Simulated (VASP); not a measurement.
Set up this calculation in VASP 6.6.1, as the native input.

| Property | Result |
| --- | --- |
| Task | single point |
| Functional | PBE |
| Potentials or basis | VASP PAW PBE potentials, release 64 (Sb, Pt) |
| Cutoff | 520 eV |
| k mesh | 8 × 8 × 6 |
| Occupations | gaussian, width 0.1 eV |
| Spin | no spin polarisation |
| Dipole correction | no |
| Further INCAR settings | ALGO = Normal; EDIFF = 1e-06; NBANDS = 29 |

The structure of Sb2Pt lies in POSCAR:

```
Sb2Pt
1.0
    3.3213421086      3.3213421086      0.0000000000
   -3.3213421086      3.3213421086      0.0000000000
    0.0000000000      0.0000000000      6.6426842172
Sb Pt
4 2
Direct
    0.5000000000      0.0000000000      0.2500000000
    0.0000000000      0.5000000000      0.7500000000
    0.5000000000      0.0000000000      0.7500000000
    1.0000000000      0.5000000000      0.2500000000
    0.0000000000      1.0000000000      0.0000000000
    0.5000000000      0.5000000000      0.5000000000
```

One way to write it, as run:

INCAR

```
SYSTEM = Sb2Pt
PREC     = Accurate       ! precision mode
ENCUT    = 520            ! plane-wave cutoff, eV
EDIFF    = 1E-6           ! SCF threshold, eV
ISMEAR   = 0              ! smearing method
SIGMA    = 0.1            ! smearing width, eV
LREAL    = .False.        ! projectors in reciprocal space
LASPH    = .True.         ! aspherical terms in the spheres
NELM     = 100            ! most SCF steps
ALGO     = Normal         ! electronic algorithm
ISIF     = 2              ! what is computed and relaxed
LWAVE    = .False.        ! write WAVECAR
LCHARG   = .False.        ! write CHGCAR
GGA      = PE             ! functional
NBANDS   = 29             ! bands
```

KPOINTS

```
Automatic mesh
0
Gamma
  8 8 6
  0 0 0
```

Potentials or basis: VASP PAW PBE potentials, release 64 (Sb, Pt).

Launch:

```console
$ cat potpaw_PBE.64/Sb/POTCAR potpaw_PBE.64/Pt/POTCAR > POTCAR
$ mpirun -np 1 vasp_std > vasp.out
```

It gave:

| Item | Value |
| --- | --- |
| Pressure | -0.2 GPa |
| Band gap on the k mesh | zero (bands 20 and 21 overlap by 1.95 eV) |

Caveat: spin-orbit coupling is left out, which moves the levels of the heavy elements.

It took 120 s on 1 thread of Intel(R) Xeon(R) 6975P-C (Granite Rapids), on a shared host, peak memory 0.38 GiB.
